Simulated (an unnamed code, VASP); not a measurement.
**One calculation of Sn, two programs**

File INCAR:

```
PREC = Accurate
ENCUT = 520
EDIFF = 1E-8
ISMEAR = -1
SIGMA = 0.05
LREAL = F
LASPH = T
NELM = 60
ALGO = Normal
ISIF = 2
LWAVE = F
LCHARG = F
GGA = PE
LEFG = T
NBANDS = 21
KPAR = 4
```

File KPOINTS:

```
regular mesh
0
Gamma
  15 15 15
```

File POSCAR:

```
Sn
1.0
   -2.8707850000      2.9025980000      1.5906500000
    2.9025980000     -2.8707850000      1.5906500000
    2.9291020000      2.9291020000     -1.5323330000
Sn
2
Direct
    0.0000000000      0.0000000000      0.0000000000
    0.7500000000      0.2500000000      0.5000000000
```

Input for the unnamed code:

```yaml
crystal:
  lattice:
    - [-2.870785, 2.902598, 1.59065]
    - [2.902598, -2.870785, 1.59065]
    - [2.929102, 2.929102, -1.532333]
  atoms:
    - { symbol: Sn, position: [0.0, 0.0, 0.0] }
    - { symbol: Sn, position: [0.75, 0.25, 0.5] }
kpoints:
  mp_grid: { grid: [15, 15, 15] }
scf:
  occupations: { method: fermi_dirac, width: 0.05 }
hamiltonian:
  xc: pbe
  pseudopotentials: { kind: paw }
output:
  forces: true
  stress: true
  eigenvalues: true
  efg: { contact_densities: true }
  write_density: true
  write_potential: true
  elf: true
  volumetric_format: npy
```

Change from the starting cell: equal xy, yz and zx shear strains of +2 %, PAW files.

Alike in both runs: task electric field gradients; functional PBE; k mesh 15 × 15 × 15; occupations fermi-dirac, width 0.05 eV; no spin polarisation.

|  | VASP | unnamed code |
| --- | --- | --- |
| version | VASP 6.6.1 | unnamed code |
| potentials or method | VASP PAW PBE potentials, release 64 (Sn_d) | PAW with the unnamed code's default frozen-core files, scalar-relativistic |
| plane-wave cutoff (eV) | 520 | 420 |
| valence electrons in the cell | 28 | 28 |

|  | VASP | unnamed code | unnamed code less VASP |
| --- | --- | --- | --- |
| pressure (GPa) | 2.6 | 2.7 | +0.05 |
| traceless stress, the component that is largest in VASP (GPa) | -0.65 | -0.65 | +0.001 |
| rms of the force components (eV/Å) | 0.037 | 0.037 | +0.0001 |
| size of Vzz on the site where it differs most (V/Å²) | 44.7 | 46.0 | +1.31 |

Atom by atom the forces differ by 0.000 eV/Å (rms over components).

Time and hardware:

- unnamed code: 27 s of wall time on 1 thread of an Intel Xeon 6975P-C (Granite Rapids), started by `dft run input.yaml --threads 1 --pin off --max-ram 3072MiB --backend cpu --events-out ev --progress --plain --runs-dir out`.

Each run was timed once on a host shared with other jobs, which can slow it. A run may also have computed things that aren't shown. The unnamed code was a development build.
